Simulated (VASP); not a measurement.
Here is a VASP 6.6.1 calculation.

Contents of POSCAR:

```
MgSe
1.0
    0.0000000000      2.7362756107      2.7362756107
    2.7362756107      0.0000000000      2.7362756107
    2.7362756107      2.7362756107      0.0000000000
Mg Se
1 1
Direct
    0.0000000000      0.0000000000      0.0000000000
    0.5000000000      0.5000000000      0.5000000000
```

Contents of INCAR.step1:

```
SYSTEM = MgSe
ALGO = Normal
EDIFF = 1E-8
ENCUT = 500
GGA = PE
ISMEAR = 0
LASPH = .TRUE.
LCHARG = .FALSE.
LREAL = .FALSE.
LWAVE = .TRUE.
NELM = 80
PREC = Accurate
SIGMA = 0.01
```

File INCAR.step2:

```
SYSTEM = MgSe
ALGO = Exact
EDIFF = 1E-8
ENCUT = 500
GGA = PE
ISMEAR = 0
ISTART = 1
LASPH = .TRUE.
LCHARG = .FALSE.
LOPTICS = .TRUE.
LREAL = .FALSE.
LWAVE = .TRUE.
NBANDS = 34
NELM = 1
PREC = Accurate
SIGMA = 0.01
```

Contents of INCAR.step3:

```
SYSTEM = MgSe
ALGO = EVGW0
EDIFF = 1E-8
ENCUT = 500
ENCUTGW = 60
GGA = PE
ISMEAR = 0
ISTART = 1
LASPH = .TRUE.
LCHARG = .FALSE.
LREAL = .FALSE.
LWAVE = .FALSE.
NBANDS = 34
NBANDSGW = 12
NELMGW = 1
NOMEGA = 48
PREC = Accurate
PRECFOCK = Fast
SIGMA = 0.01
```

The input KPOINTS:

```
k-points
0
G
  4 4 4
  0 0 0
```

Potentials or basis: VASP PAW PBE potentials, release 64 (Mg_GW, Se_GW).

Run with:

```bash
$ cat potpaw_PBE.64/Mg_GW/POTCAR potpaw_PBE.64/Se_GW/POTCAR > POTCAR
$ cp INCAR.step1 INCAR
$ mpirun -np 1 vasp_std > vasp.out
$ cp INCAR.step2 INCAR
$ mpirun -np 1 vasp_std > vasp.out
$ cp INCAR.step3 INCAR
$ mpirun -np 1 vasp_std > vasp.out
```

(1) Estimate the quasiparticle gap.

(2) What does it give for the least direct quasiparticle gap?

(3) Estimate the band gap on the k mesh, mean-field level.

Answers

(1) 2.66 eV.

(2) 3.61 eV.

(3) 1.75 eV, indirect (least direct gap 2.49 eV).

Caveat: the k points lie up to 0.50 Å⁻¹ apart; bands, screening cutoff and mesh are small and nothing is extrapolated, so the quasiparticle values aren't converged.

Cost: the VASP run behind this (2 atoms in its input) needed 39 s (wall time) on one MPI rank of Intel Xeon 6975P-C (Granite Rapids). The host was shared with other jobs, which can slow a run.
